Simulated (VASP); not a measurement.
# AgCl (Pm-3m) in VASP: settings compared

Aim: see how the results for AgCl move with the level of theory and the settings. Levels: PBEsol, LDA, r2SCAN. Tasks: relaxation of cell and atoms.

Program: VASP 6.6.1. These are calculated values, not measurements. Logs are shortened: lines on timing, memory, paths and dates and some standing lists are left out, and cuts for length are marked.

## (1) The cell of the first run

It takes space group Pm-3m (No. 221, cubic). The conventional cell has a = 3.431 Å, b = 3.431 Å, c = 3.431 Å, α = 90.00°, β = 90.00°, γ = 90.00°. Within 3.9 Å of Ag (site symmetry m-3m) lie 8 Cl at 2.97 Å and 6 Ag at 3.43 Å. Cl (site symmetry m-3m) has 8 Ag at 2.97 Å and 6 Cl at 3.43 Å within 3.9 Å.

## (2) Relaxation of cell and atoms, PBEsol

The input, INCAR:

```
PREC = Accurate ; ENCUT = 600
EDIFF = 1E-6 ; ISMEAR = -1
SIGMA = 0.02 ; LREAL = F
LASPH = T ; NELM = 100
ALGO = Normal ; ISIF = 3
LWAVE = F ; LCHARG = F
GGA = PS ; IBRION = 2
NSW = 80 ; EDIFFG = -0.005
```

The input, KPOINTS:

```
Automatic mesh
0
Gamma
  6 6 6
```

The input, POSCAR:

```
AgCl
1.0
    3.4308425132      0.0000000000      0.0000000000
    0.0000000000      3.4308425132      0.0000000000
    0.0000000000      0.0000000000      3.4308425132
Ag Cl
1 1
Direct
    0.0000000000      0.0000000000      0.0000000000
    0.5000000000      0.5000000000      0.5000000000
```

Potentials or basis: VASP PAW PBE potentials, release 64 (Ag, Cl).

Started as:

```console
$ cat potpaw_PBE.64/Ag/POTCAR potpaw_PBE.64/Cl/POTCAR > POTCAR
$ mpirun -np 1 vasp_std > vasp.out
```

OUTCAR:

```text
PREC = Accurate
   ENCUT = 600
   EDIFF = 1E-6
   ISMEAR = -1
   LREAL = F
   LASPH = T
   NELM = 100
   ISIF = 3
   GGA = PS
   IBRION = 2
   NSW = 80
   EDIFFG = -0.005

 ion  position               nearest neighbor table
   1  0.000  0.000  0.000-   2 2.97   2 2.97   2 2.97   2 2.97   2 2.97   2 2.97   2 2.97   2 2.97

   2  0.500  0.500  0.500-   1 2.97   1 2.97   1 2.97   1 2.97   1 2.97   1 2.97   1 2.97   1 2.97

  LATTYP: Found a simple cubic cell.
 ALAT       =     3.4308425132

  Lattice vectors:

 A1 = (   3.4308425132,   0.0000000000,   0.0000000000)
 A2 = (   0.0000000000,   3.4308425132,   0.0000000000)
 A3 = (   0.0000000000,   0.0000000000,   3.4308425132)

Analysis of symmetry for initial positions (statically):
=====================================================================
 Subroutine PRICEL returns:
 Original cell was already a primitive cell.

 Routine SETGRP: Setting up the symmetry group for a
 simple cubic supercell.

 Subroutine GETGRP returns: Found 48 space group operations
 (whereof 48 operations were pure point group operations)
 out of a pool of 48 trial point group operations.

The static configuration has the point symmetry O_h .

Analysis of symmetry for dynamics (positions and initial velocities):
=====================================================================
 Subroutine PRICEL returns:
 Original cell was already a primitive cell.

 Routine SETGRP: Setting up the symmetry group for a
 simple cubic supercell.

 Subroutine GETGRP returns: Found 48 space group operations
 (whereof 48 operations were pure point group operations)
 out of a pool of 48 trial point group operations.

The dynamic configuration has the point symmetry O_h .

 Subroutine INISYM returns: Found 48 space group operations
 (whereof 48 operations are pure point group operations),
 and found     1 'primitive' translations

----------------------------------------------------------------------------------------

                                     Primitive cell

  volume of cell :      40.3834

  direct lattice vectors                    reciprocal lattice vectors
     3.430842513  0.000000000  0.000000000     0.291473595  0.000000000  0.000000000
     0.000000000  3.430842513  0.000000000     0.000000000  0.291473595  0.000000000
     0.000000000  0.000000000  3.430842513     0.000000000  0.000000000  0.291473595

  length of vectors
     3.430842513  3.430842513  3.430842513     0.291473595  0.291473595  0.291473595

  position of ions in fractional coordinates (direct lattice)
     0.000000000  0.000000000  0.000000000
     0.500000000  0.500000000  0.500000000

  ion indices of the primitive-cell ions
   primitive index   ion index
                 1           1
                 2           2

----------------------------------------------------------------------------------------

 KPOINTS: Automatic mesh

Automatic generation of k-mesh.
 Grid dimensions read from file:
 generate k-points for:    6    6    6

 Generating k-lattice:

  Cartesian coordinates                     Fractional coordinates (reciprocal lattice)
     0.048578932  0.000000000  0.000000000     0.166666667  0.000000000  0.000000000
     0.000000000  0.048578932  0.000000000     0.000000000  0.166666667  0.000000000
     0.000000000  0.000000000  0.048578932     0.000000000  0.000000000  0.166666667

  Length of vectors
     0.048578932  0.048578932  0.048578932

  Shift w.r.t. Gamma in fractional coordinates (k-lattice)
     0.000000000  0.000000000  0.000000000

 Subroutine IBZKPT returns following result:
 ===========================================

 Found     20 irreducible k-points:

 Following reciprocal coordinates:
            Coordinates               Weight
  0.000000  0.000000  0.000000      1.000000
  0.166667  0.000000  0.000000      6.000000
  0.333333  0.000000  0.000000      6.000000
  0.500000  0.000000  0.000000      3.000000
  0.166667  0.166667  0.000000     12.000000
  0.333333  0.166667  0.000000     24.000000
[... 12 lines left out ...]
  0.500000  0.500000  0.333333      6.000000
  0.500000  0.500000  0.500000      1.000000
   k-points           NKPTS =     20   k-points in BZ     NKDIM =     20   number of bands    NBANDS=     13
   number of dos      NEDOS =    301   number of ions     NIONS =      2
   total plane-waves  NPLWV =  21952
   dimension x,y,z NGX =    28 NGY =   28 NGZ =   28
   dimension x,y,z NGXF=    56 NGYF=   56 NGZF=   56
   ions per type =               1   1
   NGX,Y,Z   is equivalent  to a cutoff of  13.57, 13.57, 13.57 a.u.
   NGXF,Y,Z  is equivalent  to a cutoff of  27.14, 27.14, 27.14 a.u.
 SYSTEM =  unknown system
   PREC   = accura    normal or accurate (medium, high low for compatibility)
   ISTART =      0    job   : 0-new  1-cont  2-samecut
   ICHARG =      2    charge: 1-file 2-atom 10-const
   ISPIN  =      1    spin polarized calculation?
   LNONCOLLINEAR =      F non collinear calculations
   LSORBIT =      F    spin-orbit coupling
   LASPH  =      T    aspherical Exc in radial PAW
   ENCUT  =  600.0 eV  44.10 Ry    6.64 a.u.   6.85  6.85  6.85*2*pi/ulx,y,z
   NELM   =    100;   NELMIN=  2; NELMDL= -5     # of ELM steps
   EDIFF  = 0.1E-05   stopping-criterion for ELM
   LREAL  =      F    real-space projection
   EDIFFG = -.5E-02   stopping-criterion for IOM
   NSW    =     80    number of steps for IOM
   IBRION =      2    ionic relax: 0-MD 1-quasi-New 2-CG
   NFREE  =      1    steps in history (QN), initial steepest desc. (CG)
   ISIF   =      3    stress and relaxation
   ISYM   =      2    0-nonsym 1-usesym 2-fastsym
   POTIM  = 0.5000    time-step for ionic-motion
   TEBEG  =    0.0;   TEEND  =   0.0 temperature during run
   PSTRESS=    0.0 pullay stress
   NELECT =      18.0000    total number of electrons
   NUPDOWN=      -1.0000    fix difference up-down
   EMIN   =  10.00;   EMAX   =-10.00  energy-range for DOS
   EFERMI =   0.00;   METHOD = LEGACY
   ISMEAR =    -1;   SIGMA  =   0.02  broadening in eV -4-tet -1-fermi 0-gaus
   EFERMI_NEDOS =   21; number of points for ismear=-14 and -15
   IALGO  =     38    algorithm
   IMIX   =      4    mixing-type and parameters
     AMIX     =   0.40;   BMIX     =  1.00
     AMIX_MAG =   1.60;   BMIX_MAG =  1.00
  volume/ion in A,a.u.               =      20.19       136.26
  Fermi-wavevector in a.u.,A,eV,Ry     =   1.250542  2.363181 21.277537  1.563855
  Thomas-Fermi vector in A             =   2.384531
   LORBIT       =      0    0 simple, 1 ext, 2 COOP (PROOUT), +10 PAW based schemes
   GGA     = PS    functional components
   LHFCALC =     F    Hartree Fock is set to
   AEXX    =    0.0000 exact exchange contribution
   IVDW    =     0    specifies the selected vdW correction
   LEPSILON=     F    determine dielectric tensor
   LRPA    =     F    only Hartree local field effects (RPA)
 conjugate gradient relaxation of ions
 non-spin polarized calculation
  energy-cutoff  :      600.00
  volume of cell :       40.38
 maximum number of plane-waves:      1376
 NGX is ok and might be reduce to    28

--------------------------------------- Ionic step        1  -------------------------------------------

 number of electron      18.0000003 magnetization

 Free energy of the ion-electron system (eV)
  ---------------------------------------------------
  ext. energy  EPLUGINS =         0.00000000
  ---------------------------------------------------
  free energy    TOTEN  =        -5.76566986 eV

  energy without entropy =       -5.76566948  energy(sigma->0) =       -5.76566967

------------------------ aborting loop because EDIFF is reached ----------------------------------------

  FORCE on cell =-STRESS in cart. coord.  units (eV):
  Direction    XX          YY          ZZ          XY          YZ          ZX
  --------------------------------------------------------------------------------------
  -------------------------------------------------------------------------------------
  Total       -1.1447900     -1.1447900     -1.1447900     -0.0000000      0.0000000      0.0000000
  in kB      -45.4186347    -45.4186347    -45.4186347     -0.0000000      0.0000000      0.0000000
  external PRESSURE =     -45.4186347 kB  Pullay stress =       0.0000000 kB

 VOLUME and BASIS-vectors are now :
 -----------------------------------------------------------------------------
  energy-cutoff  :      600.00
  volume of cell :       40.38
      direct lattice vectors                 reciprocal lattice vectors
     3.430842513  0.000000000  0.000000000     0.291473595  0.000000000  0.000000000
     0.000000000  3.430842513  0.000000000     0.000000000  0.291473595  0.000000000
     0.000000000  0.000000000  3.430842513     0.000000000  0.000000000  0.291473595
[... 37 lines left out ...]
 POSITION                                       TOTAL-FORCE (eV/Angst)
 -----------------------------------------------------------------------------------
      0.00000      0.00000      0.00000         0.000000     -0.000000      0.000000
      1.66805      1.66805      1.66805        -0.000000      0.000000      0.000000
 -----------------------------------------------------------------------------------
    total drift:                               -0.000000      0.000000      0.000000

  FREE ENERGIE OF THE ION-ELECTRON SYSTEM (eV)
  ---------------------------------------------------
  free  energy   TOTEN  =        -5.8190516112 eV

  energy  without entropy=       -5.8190514450  energy(sigma->0) =       -5.81905153

--------------------------------------- Ionic step        3  -------------------------------------------

 number of electron      17.9999997 magnetization

 Free energy of the ion-electron system (eV)
  ---------------------------------------------------
  ext. energy  EPLUGINS =         0.00000000
  ---------------------------------------------------
  free energy    TOTEN  =        -5.81923351 eV

  energy without entropy =       -5.81923336  energy(sigma->0) =       -5.81923344

 E-fermi :   5.2315     XC(G=0): -11.1084

 val. band max:        4.9898419902   @ k =   0.5000   0.0000   0.0000
 cond. band min:       5.4370687219   @ k =   0.0000   0.0000   0.0000
 fundamental gap:      0.4472267316
 Fermi energy:         5.2314518551

 k-point     1 :       0.0000    0.0000    0.0000
  band No.  band energies     occupation
      1     -10.1907      2.00000
      2       1.8037      2.00000
      3       1.8037      2.00000
      4       2.9644      2.00000
      5       2.9644      2.00000
      6       2.9644      2.00000
      7       3.1584      2.00000
      8       3.1584      2.00000
      9       3.1584      2.00000
     10       5.4371      0.00007
     11      14.1681      0.00000
     12      14.1681      0.00000
     13      19.1874      0.00000

 k-point     2 :       0.1667    0.0000    0.0000
  band No.  band energies     occupation
      1     -10.0528      2.00000
      2       1.2186      2.00000
      3       1.8508      2.00000
      4       2.3299      2.00000
      5       2.3299      2.00000
      6       2.6748      2.00000
      7       2.9805      2.00000
      8       3.9093      2.00000
      9       3.9093      2.00000
     10       6.6542      0.00000
     11      14.1107      0.00000
[... 310 lines left out ...]
 POSITION                                       TOTAL-FORCE (eV/Angst)
 -----------------------------------------------------------------------------------
      0.00000      0.00000      0.00000         0.000000      0.000000      0.000000
      1.66544      1.66544      1.66544        -0.000000     -0.000000      0.000000
 -----------------------------------------------------------------------------------
    total drift:                                0.000000      0.000000      0.000000

  FREE ENERGIE OF THE ION-ELECTRON SYSTEM (eV)
  ---------------------------------------------------
  free  energy   TOTEN  =        -5.8192335134 eV

  energy  without entropy=       -5.8192333585  energy(sigma->0) =       -5.81923344

 reached required accuracy - stopping structural energy minimisation
```

Run time: 20 s. Hardware: 1 thread of AMD EPYC 9755, shared host; peak memory 0.14 GiB.

Results:

| Property | Result |
| --- | --- |
| Free energy | -5.8192 eV |
| Relaxed volume | 18.48 Å³/atom |
| Relaxed cell | a = 3.331 Å, b = 3.331 Å, c = 3.331 Å, α = 90.00°, β = 90.00°, γ = 90.00° |
| Space group after relaxing (to 0.1 Å) | Pm-3m (No. 221) |
| Energy gained by relaxing | 26.8 meV/atom |
| Ionic steps | 3 |
| Pressure after relaxing | 0.0 GPa |
| Band gap on the k mesh | 0.45 eV (least direct gap 2.28 eV) |

Step by step:
```tsv
step	energy change (eV)	largest force (eV/Å)	pressure (GPa)	volume (Å³)
1	0.0000	0.0000	-4.54	40.38
2	-0.0534	0.0000	-0.31	37.13
3	-0.0536	0.0000	-0.03	36.96
```

Final structure:
```cif
data_structure
_symmetry_space_group_name_H-M 'P 1'
_symmetry_Int_Tables_number 1
_cell_length_a 3.3309
_cell_length_b 3.3309
_cell_length_c 3.3309
_cell_angle_alpha 90.000
_cell_angle_beta 90.000
_cell_angle_gamma 90.000
_cell_volume 36.96
loop_
_atom_site_label
_atom_site_type_symbol
_atom_site_fract_x
_atom_site_fract_y
_atom_site_fract_z
_atom_site_occupancy
Ag1 Ag 0.00000 0.00000 0.00000 1
Cl1 Cl 0.50000 0.50000 0.50000 1
```

Caveat: the structure was generated, so it needn't be the stable form of AgCl; semilocal functionals underestimate gaps, and a narrow one can read as zero; the PAW data sets were made with another functional, which shifts forces and pressure a little. A k mesh can miss the band edges.

## (3) Relaxation of cell and atoms, LDA

The input, INCAR:

```
ALGO = Normal
EDIFF = 1E-7
EDIFFG = -0.005
ENCUT = 600
GGA = CA
IBRION = 2
ISIF = 3
ISMEAR = -1
LASPH = T
LCHARG = F
LREAL = F
LWAVE = F
NELM = 60
NSW = 80
PREC = Accurate
SIGMA = 0.02
```

The input, KPOINTS:

```
k-points
0
Gamma
  6 6 6
```

POSCAR is that of step 2.

Potentials or basis: VASP PAW LDA potentials, release 64 (Ag, Cl).

Started as:

```console
$ cat potpaw_LDA.64/Ag/POTCAR potpaw_LDA.64/Cl/POTCAR > POTCAR
$ mpirun -np 1 vasp_std > vasp.out
```

Wall time 23 s (1 thread of AMD EPYC 9755, shared host); peak memory 0.12 GiB.

Results (log left out):

```
Free energy                           : -6.5394 eV
Relaxed volume                        : 17.62 Å³/atom
Relaxed cell                          : a = 3.278 Å, b = 3.278 Å, c = 3.278 Å, α = 90.00°, β = 90.00°, γ = 90.00°
Space group after relaxing (to 0.1 Å) : Pm-3m (No. 221)
Energy gained by relaxing             : 69.3 meV/atom
Ionic steps                           : 3
Pressure after relaxing               : 0.0 GPa
Band gap on the k mesh                : 0.40 eV (least direct gap 2.39 eV)
```

The path:
```csv
step,energy change (eV),largest force (eV/Å),pressure (GPa),volume (Å³)
1,0.0000,0.0000,-7.47,40.38
2,-0.1385,0.0000,0.24,35.13
3,-0.1386,0.0000,0.01,35.23
```

Final structure:
```
CELL_PARAMETERS angstrom
3.27836 0.00000 0.00000
0.00000 3.27836 0.00000
0.00000 0.00000 3.27836
ATOMIC_POSITIONS crystal
Ag 0.00000 0.00000 0.00000
Cl 0.50000 0.50000 0.50000
```

Levels at points of the mesh, in eV from the valence-band top:
```
           k point  band 6  band 7  band 8  band 9  band 10  band 11  band 12  band 13
(0.00, 0.00, 0.00)   -2.22   -1.99   -1.99   -1.99     0.40     9.11     9.11    14.44
(0.50, 0.00, 0.00)   -2.15   -1.74    0.00    0.00     4.71     6.00     8.71     9.76
(0.50, 0.50, 0.00)   -2.63   -2.55   -1.80   -1.17     2.44     9.24     9.24    10.59
(0.50, 0.50, 0.50)   -1.78   -0.19   -0.19   -0.19     4.04     4.04     4.04     7.14
```

Caveat: the structure was generated, so it needn't be the stable form of AgCl; semilocal functionals underestimate gaps, and a narrow one can read as zero. A k mesh can miss the band edges.

(Part 1 of 2 ends here.)
